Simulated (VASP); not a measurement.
MnBr3: single point with PBEsol+U

MnBr3:

```
Mn Br
1.0
     5.24450    0.00000    5.24450
     0.00000    5.24450    5.24450
     0.00000    0.00000   10.48901
Mn Br
2 6
Direct
  0.00000 0.00000 0.00000
  0.00000 0.00000 0.50000
  0.50000 0.00000 0.75000
  0.00000 0.00000 0.25000
  0.00000 0.50000 0.75000
  0.50000 0.00000 0.25000
  0.00000 0.00000 0.75000
  0.00000 0.50000 0.25000
```

* Program: VASP 6.6.1
* Task: single point
* Functional: PBEsol
* Potentials or basis: VASP PAW PBE potentials, release 64 (Mn_pv, Br)
* Cutoff: 520 eV
* k mesh: 4 × 4 × 4
* Occupations: gaussian, width 0.05 eV
* Spin: collinear spin, ferromagnetic start
* Starting moments: [4.0, 4.0, 0.0, 0.0, 0.0, 0.0, 0.0, 0.0] μB
* Hubbard terms: Mn d U = 7.0 eV
* Dipole correction: no
* Further INCAR settings: ALGO = Normal; EDIFF = 1e-06; NBANDS = 48

```
Pressure                                              : -0.3 GPa
Net moment                                            : 9.77 μB per cell
Site moments                                          : Mn +4.62; Br +0.01 μB
Valence electrons inside the program's atomic spheres : Mn 11.26; Br 4.81
```

Levels at points of the mesh, in eV from the Fermi level:
Spin up:
```csv
k point,band 36,band 37,band 38,band 39,band 40,band 41
"(0.00, 0.00, 0.00)",0.18,0.18,0.18,0.42,0.42,2.34
"(0.50, 0.00, 0.00)",-0.79,-0.46,-0.46,0.18,0.41,5.28
"(0.00, 0.00, 0.50)",-0.25,-0.09,-0.09,-0.09,-0.09,4.62
```
Spin down:
```csv
k point,band 27,band 28,band 29,band 30,band 31,band 32
"(0.00, 0.00, 0.00)",-0.33,0.24,0.24,0.24,3.77,4.46
"(0.50, 0.00, 0.00)",-0.73,-0.42,-0.42,0.23,4.51,4.54
"(0.00, 0.00, 0.50)",-0.26,-0.26,-0.19,-0.19,4.90,4.90
```

Eigenvalues of the final occupation matrices:
```csv
site,spin,trace,eigenvalues
site 1 d,1,4.72,0.94 0.94 0.95 0.95 0.95
site 1 d,2,0.16,0.02 0.02 0.02 0.06 0.06
site 2 d,1,4.72,0.94 0.94 0.95 0.95 0.95
site 2 d,2,0.16,0.02 0.02 0.02 0.06 0.06
```

Run time: 12 min on 1 thread of Intel Xeon 8259CL, on a shared host, peak memory 0.81 GiB.

Caveat: the PAW data sets were made with another functional, which shifts forces and pressure a little. The state reached can hang on the start; a lower one may exist.
